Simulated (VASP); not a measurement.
# C (Im-3m) in VASP: notebook, part 2 of 2

VASP 6.6.1. The steps go on from the part before.

## (5) Single point, PBE (volume scaled by 0.97)

INCAR reads:

```
SYSTEM = C
PREC     = Accurate       ! precision mode
ENCUT    = 520            ! plane-wave cutoff, eV
EDIFF    = 1E-7           ! SCF threshold, eV
ISMEAR   = -1             ! smearing method
SIGMA    = 0.03           ! smearing width, eV
LREAL    = .FALSE.        ! projectors in reciprocal space
LASPH    = .TRUE.         ! aspherical terms in the spheres
NELM     = 80             ! most SCF steps
ALGO     = Normal         ! electronic algorithm
ISIF     = 2              ! what is computed and relaxed
LWAVE    = .FALSE.        ! write WAVECAR
LCHARG   = .FALSE.        ! write CHGCAR
GGA      = PE             ! functional
NBANDS   = 8              ! bands
```

KPOINTS reads:

```
Automatic mesh
0
G
  16 16 16
  0 0 0
```

POSCAR reads:

```
C
1.0
   -1.1721240257      1.1721240257      1.1721240257
    1.1721240257     -1.1721240257      1.1721240257
    1.1721240257      1.1721240257     -1.1721240257
C
1
Direct
    0.0000000000      0.0000000000      0.0000000000
```

Potentials or basis: VASP PAW PBE potentials, release 64 (C).

Command:

```
$ cat potpaw_PBE.64/C/POTCAR > POTCAR
$ mpirun -np 1 vasp_std > vasp.out
```

OUTCAR:

```text
SYSTEM = C
   PREC = Accurate
   ENCUT = 520
   EDIFF = 1E-7
   ISMEAR = -1
   LREAL = .FALSE.
   LASPH = .TRUE.
   NELM = 80
   ISIF = 2
   GGA = PE

 ion  position               nearest neighbor table
   1  0.000  0.000  0.000-

  LATTYP: Found a body centered cubic cell.
 ALAT       =     2.3442480514

  Lattice vectors:

 A1 = (  -1.1721240257,   1.1721240257,   1.1721240257)
 A2 = (   1.1721240257,  -1.1721240257,   1.1721240257)
 A3 = (   1.1721240257,   1.1721240257,  -1.1721240257)

Analysis of symmetry for initial positions (statically):
=====================================================================
 Subroutine PRICEL returns:
 Original cell was already a primitive cell.

 Routine SETGRP: Setting up the symmetry group for a
 body centered cubic supercell.

 Subroutine GETGRP returns: Found 48 space group operations
 (whereof 48 operations were pure point group operations)
 out of a pool of 48 trial point group operations.

The static configuration has the point symmetry O_h .

Analysis of symmetry for dynamics (positions and initial velocities):
=====================================================================
 Subroutine PRICEL returns:
 Original cell was already a primitive cell.

 Routine SETGRP: Setting up the symmetry group for a
 body centered cubic supercell.

 Subroutine GETGRP returns: Found 48 space group operations
 (whereof 48 operations were pure point group operations)
 out of a pool of 48 trial point group operations.

The dynamic configuration has the point symmetry O_h .

 Subroutine INISYM returns: Found 48 space group operations
 (whereof 48 operations are pure point group operations),
 and found     1 'primitive' translations

----------------------------------------------------------------------------------------

                                     Primitive cell

  volume of cell :       6.4414

  direct lattice vectors                    reciprocal lattice vectors
    -1.172124026  1.172124026  1.172124026     0.000000000  0.426576018  0.426576018
     1.172124026 -1.172124026  1.172124026     0.426576018  0.000000000  0.426576018
     1.172124026  1.172124026 -1.172124026     0.426576018  0.426576018  0.000000000

  length of vectors
     2.030178365  2.030178365  2.030178365     0.603269591  0.603269591  0.603269591

  position of ions in fractional coordinates (direct lattice)
     0.000000000  0.000000000  0.000000000

  ion indices of the primitive-cell ions
   primitive index   ion index
                 1           1

----------------------------------------------------------------------------------------

 KPOINTS: Automatic mesh

Automatic generation of k-mesh.
 Grid dimensions read from file:
 generate k-points for:   16   16   16

 Generating k-lattice:

  Cartesian coordinates                     Fractional coordinates (reciprocal lattice)
     0.000000000  0.026661001  0.026661001     0.062500000  0.000000000  0.000000000
     0.026661001  0.000000000  0.026661001     0.000000000  0.062500000  0.000000000
     0.026661001  0.026661001  0.000000000     0.000000000  0.000000000  0.062500000

  Length of vectors
     0.037704349  0.037704349  0.037704349

  Shift w.r.t. Gamma in fractional coordinates (k-lattice)
     0.000000000  0.000000000  0.000000000

 Subroutine IBZKPT returns following result:
 ===========================================

 Found    145 irreducible k-points:

 Following reciprocal coordinates:
            Coordinates               Weight
  0.000000  0.000000  0.000000      1.000000
  0.062500  0.000000  0.000000     12.000000
  0.125000  0.000000  0.000000     12.000000
  0.187500  0.000000  0.000000     12.000000
  0.250000  0.000000  0.000000     12.000000
  0.312500  0.000000  0.000000     12.000000
[... 16 lines left out ...]
  0.187500  0.187500  0.000000     24.000000
  0.250000  0.187500  0.000000     48.000000
 [... further k-points ...]
   k-points           NKPTS =    145   k-points in BZ     NKDIM =    145   number of bands    NBANDS=      8
   number of dos      NEDOS =    301   number of ions     NIONS =      1
   total plane-waves  NPLWV =   4096
   dimension x,y,z NGX =    16 NGY =   16 NGZ =   16
   dimension x,y,z NGXF=    32 NGYF=   32 NGZF=   32
   ions per type =               1
   NGX,Y,Z   is equivalent  to a cutoff of  13.10, 13.10, 13.10 a.u.
   NGXF,Y,Z  is equivalent  to a cutoff of  26.20, 26.20, 26.20 a.u.
 SYSTEM =  C
   PREC   = accura    normal or accurate (medium, high low for compatibility)
   ISTART =      0    job   : 0-new  1-cont  2-samecut
   ICHARG =      2    charge: 1-file 2-atom 10-const
   ISPIN  =      1    spin polarized calculation?
   LNONCOLLINEAR =      F non collinear calculations
   LSORBIT =      F    spin-orbit coupling
   LASPH  =      T    aspherical Exc in radial PAW
   ENCUT  =  520.0 eV  38.22 Ry    6.18 a.u.   3.77  3.77  3.77*2*pi/ulx,y,z
   NELM   =     80;   NELMIN=  2; NELMDL= -5     # of ELM steps
   EDIFF  = 0.1E-06   stopping-criterion for ELM
   LREAL  =      F    real-space projection
   EDIFFG = 0.1E-05   stopping-criterion for IOM
   NSW    =      0    number of steps for IOM
   IBRION =     -1    ionic relax: 0-MD 1-quasi-New 2-CG
   NFREE  =      0    steps in history (QN), initial steepest desc. (CG)
   ISIF   =      2    stress and relaxation
   ISYM   =      2    0-nonsym 1-usesym 2-fastsym
   POTIM  = 0.5000    time-step for ionic-motion
   TEBEG  =    0.0;   TEEND  =   0.0 temperature during run
   PSTRESS=    0.0 pullay stress
   NELECT =       4.0000    total number of electrons
   NUPDOWN=      -1.0000    fix difference up-down
   EMIN   =  10.00;   EMAX   =-10.00  energy-range for DOS
   EFERMI =   0.00;   METHOD = LEGACY
   ISMEAR =    -1;   SIGMA  =   0.03  broadening in eV -4-tet -1-fermi 0-gaus
   EFERMI_NEDOS =   21; number of points for ismear=-14 and -15
   IALGO  =     38    algorithm
   IMIX   =      4    mixing-type and parameters
     AMIX     =   0.40;   BMIX     =  1.00
     AMIX_MAG =   1.60;   BMIX_MAG =  1.00
  volume/ion in A,a.u.               =       6.44        43.47
  Fermi-wavevector in a.u.,A,eV,Ry     =   1.396694  2.639369 26.541621  1.950754
  Thomas-Fermi vector in A             =   2.520023
   LORBIT       =      0    0 simple, 1 ext, 2 COOP (PROOUT), +10 PAW based schemes
   GGA     = PE    functional components
   LHFCALC =     F    Hartree Fock is set to
   AEXX    =    0.0000 exact exchange contribution
   IVDW    =     0    specifies the selected vdW correction
   LEPSILON=     F    determine dielectric tensor
   LRPA    =     F    only Hartree local field effects (RPA)
 non-spin polarized calculation
  energy-cutoff  :      520.00
  volume of cell :        6.44
 maximum number of plane-waves:       181
   NGX =  7   NGY =  7   NGZ =  7

 number of electron       4.0000000 magnetization

 Free energy of the ion-electron system (eV)
  ---------------------------------------------------
  ext. energy  EPLUGINS =         0.00000000
  ---------------------------------------------------
  free energy    TOTEN  =        -4.86284651 eV

  energy without entropy =       -4.86146458  energy(sigma->0) =       -4.86215554

 E-fermi :   8.9993     XC(G=0): -13.3051

 val. band max:        8.9631093278   @ k =  -0.4375   0.4375   0.3125
 cond. band min:       9.0345150944   @ k =   0.2500   0.1875   0.1875
 fundamental gap:      0.0714057665
 Fermi energy:         8.9992997243

 k-point     1 :       0.0000    0.0000    0.0000
  band No.  band energies     occupation
      1     -11.0983      2.00000
      2      18.4275      0.00000
      3      18.4275      0.00000
      4      18.4275      0.00000
      5      42.8296      0.00000
      6      42.8296      0.00000
      7      42.8296      0.00000
      8      45.7802      0.00000
[... 243 lines left out ...]
 k-point    24 :       0.2500    0.1875    0.0000
  band No.  band energies     occupation
      1      -4.5482      2.00000
      2       8.1820      2.00000
      3      10.7531      0.00000
      4      15.9347      0.00000
      5      33.7372      0.00000
      6      34.4749      0.00000
      7      43.2341      0.00000
      8      46.1333      0.00000

 [... further k-points ...]

------------------------ aborting loop because EDIFF is reached ----------------------------------------

  FORCE on cell =-STRESS in cart. coord.  units (eV):
  Direction    XX          YY          ZZ          XY          YZ          ZX
  --------------------------------------------------------------------------------------
  -------------------------------------------------------------------------------------
  Total        0.2535200      0.2535200      0.2535200      0.0000000      0.0000000      0.0000000
  in kB       63.0582881     63.0582881     63.0582881      0.0000000      0.0000000      0.0000000
  external PRESSURE =      63.0582881 kB  Pullay stress =       0.0000000 kB

 VOLUME and BASIS-vectors are now :
 -----------------------------------------------------------------------------
  energy-cutoff  :      520.00
  volume of cell :        6.44
      direct lattice vectors                 reciprocal lattice vectors
    -1.172124026  1.172124026  1.172124026     0.000000000  0.426576018  0.426576018
     1.172124026 -1.172124026  1.172124026     0.426576018  0.000000000  0.426576018
     1.172124026  1.172124026 -1.172124026     0.426576018  0.426576018  0.000000000

 POSITION                                       TOTAL-FORCE (eV/Angst)
 -----------------------------------------------------------------------------------
      0.00000      0.00000      0.00000         0.000000      0.000000     -0.000000
 -----------------------------------------------------------------------------------
    total drift:                                0.000000     -0.000000      0.000000

  FREE ENERGIE OF THE ION-ELECTRON SYSTEM (eV)
  ---------------------------------------------------
  free  energy   TOTEN  =        -4.8628465075 eV

  energy  without entropy=       -4.8614645773  energy(sigma->0) =       -4.86215554
```

Run time: 7.3 s. Hardware: 1 thread of AMD EPYC 7R13, shared host; peak memory 0.08 GiB.

What came out:

```yaml
Free_energy: -4.8628 eV
Pressure: 6.3 GPa
Band_gap_on_the_k_mesh: zero (band 2 reaches 18.43 eV, above the bottom of band 3 at 3.89 eV)
```

## (6) Single point, PBE (volume scaled by 1.03)

INCAR reads:

```
SYSTEM = C
PREC = Accurate
ENCUT = 520
EDIFF = 1E-7
ISMEAR = -1
SIGMA = 0.03
LREAL = .FALSE.
LASPH = .TRUE.
NELM = 100
ALGO = Normal
ISIF = 2
LWAVE = .FALSE.
LCHARG = .TRUE.
GGA = PE
LELF = .TRUE.
LVHAR = .TRUE.
NBANDS = 8
```

KPOINTS is that of step 5.

POSCAR reads:

```
C
1.0
   -1.1958096804      1.1958096804      1.1958096804
    1.1958096804     -1.1958096804      1.1958096804
    1.1958096804      1.1958096804     -1.1958096804
C
1
Direct
    0.0000000000      0.0000000000      0.0000000000
```

Potentials or basis: VASP PAW PBE potentials, release 64 (C).

Command:

```
$ cat potpaw_PBE.64/C/POTCAR > POTCAR
$ mpirun -np 1 vasp_std > vasp.out
```

OUTCAR:

```text
SYSTEM = C
   PREC = Accurate
   ENCUT = 520
   EDIFF = 1E-7
   ISMEAR = -1
   LREAL = .FALSE.
   LASPH = .TRUE.
   NELM = 100
   ISIF = 2
   GGA = PE

 ion  position               nearest neighbor table
   1  0.000  0.000  0.000-

  LATTYP: Found a body centered cubic cell.
 ALAT       =     2.3916193608

  Lattice vectors:

 A1 = (  -1.1958096804,   1.1958096804,   1.1958096804)
 A2 = (   1.1958096804,  -1.1958096804,   1.1958096804)
 A3 = (   1.1958096804,   1.1958096804,  -1.1958096804)

Analysis of symmetry for initial positions (statically):
=====================================================================
 Subroutine PRICEL returns:
 Original cell was already a primitive cell.

 Routine SETGRP: Setting up the symmetry group for a
 body centered cubic supercell.

 Subroutine GETGRP returns: Found 48 space group operations
 (whereof 48 operations were pure point group operations)
 out of a pool of 48 trial point group operations.

The static configuration has the point symmetry O_h .
[... 157 lines left out ...]

 E-fermi :   8.1823     XC(G=0): -13.0111

 val. band max:        8.1780871098   @ k =   0.3125   0.1875   0.1875
 cond. band min:       8.1876506395   @ k =  -0.4375   0.4375   0.3125
 fundamental gap:      0.0095635297
 Fermi energy:         8.1822530468

 k-point     1 :       0.0000    0.0000    0.0000
  band No.  band energies     occupation
      1     -11.1200      2.00000
      2      17.0329      0.00000
      3      17.0329      0.00000
      4      17.0329      0.00000
      5      41.0424      0.00000
      6      41.0424      0.00000
      7      41.0424      0.00000
      8      42.7518      0.00000
[... 243 lines left out ...]
 k-point    24 :       0.2500    0.1875   -0.0000
  band No.  band energies     occupation
      1      -4.8312      2.00000
      2       7.2704      2.00000
      3       9.8814      0.00000
      4      14.7421      0.00000
      5      32.1045      0.00000
      6      32.8590      0.00000
      7      40.9045      0.00000
      8      44.1694      0.00000

 [... further k-points ...]

------------------------ aborting loop because EDIFF is reached ----------------------------------------

  FORCE on cell =-STRESS in cart. coord.  units (eV):
  Direction    XX          YY          ZZ          XY          YZ          ZX
  --------------------------------------------------------------------------------------
  -------------------------------------------------------------------------------------
  Total       -0.2122902     -0.2122902     -0.2122902      0.0000000      0.0000000      0.0000000
  in kB      -49.7272306    -49.7272306    -49.7272306      0.0000000      0.0000000      0.0000000
  external PRESSURE =     -49.7272306 kB  Pullay stress =       0.0000000 kB

 VOLUME and BASIS-vectors are now :
 -----------------------------------------------------------------------------
  energy-cutoff  :      520.00
  volume of cell :        6.84
      direct lattice vectors                 reciprocal lattice vectors
    -1.195809680  1.195809680  1.195809680     0.000000000  0.418126737  0.418126737
     1.195809680 -1.195809680  1.195809680     0.418126737  0.000000000  0.418126737
     1.195809680  1.195809680 -1.195809680     0.418126737  0.418126737  0.000000000

 POSITION                                       TOTAL-FORCE (eV/Angst)
 -----------------------------------------------------------------------------------
      0.00000      0.00000      0.00000        -0.000000     -0.000000     -0.000000
 -----------------------------------------------------------------------------------
    total drift:                                0.000000     -0.000000      0.000000

  FREE ENERGIE OF THE ION-ELECTRON SYSTEM (eV)
  ---------------------------------------------------
  free  energy   TOTEN  =        -4.8639355022 eV

  energy  without entropy=       -4.8620479108  energy(sigma->0) =       -4.86299171
```

Wall time 7.2 s (1 thread of AMD EPYC 7R13, shared host); peak memory 0.08 GiB.

Results:

* Free energy: -4.8639 eV
* Pressure: -5.0 GPa
* Band gap on the k mesh: zero (band 2 reaches 17.03 eV, above the bottom of band 3 at 3.44 eV)

Levels at points of the mesh, in eV from the Fermi level:
| k point | band 1 | band 2 | band 3 | band 4 | band 5 |
| --- | --- | --- | --- | --- | --- |
| (0.00, 0.00, 0.00) | -19.30 | 8.85 | 8.85 | 8.85 | 32.86 |
| (0.50, 0.00, 0.00) | -8.62 | -8.55 | 4.33 | 7.50 | 21.35 |
| (0.50, 0.50, 0.50) | -1.50 | -1.50 | -1.50 | 0.31 | 11.97 |

## (7) The runs side by side

| task | cell | cutoff (eV) | gap on the mesh (eV) | pressure (GPa) |
| --- | --- | --- | --- | --- |
| single point | a = 2.051 Å, angles 109.5°, 1 atom | 520 | none | 0.1 |
| relaxation of cell and atoms | relaxed from a = 2.436 Å, angles 109.5°, 1 atom | 600 | none | 0.0 |
| single point | a = 2.009 Å, angles 109.5°, 1 atom | 520 | none | 13.4 |
| single point | a = 2.030 Å, angles 109.5°, 1 atom | 520 | none | 6.3 |
| single point | a = 2.071 Å, angles 109.5°, 1 atom | 520 | none | -5.0 |

Alike in all rows: level PBE; potentials or basis VASP PAW PBE potentials, release 64 (C); no spin polarisation; k mesh 16 × 16 × 16; smearing fermi-dirac 0.03 eV.

Total energies depend on the potentials used, so only differences within one code and one set of settings carry meaning.
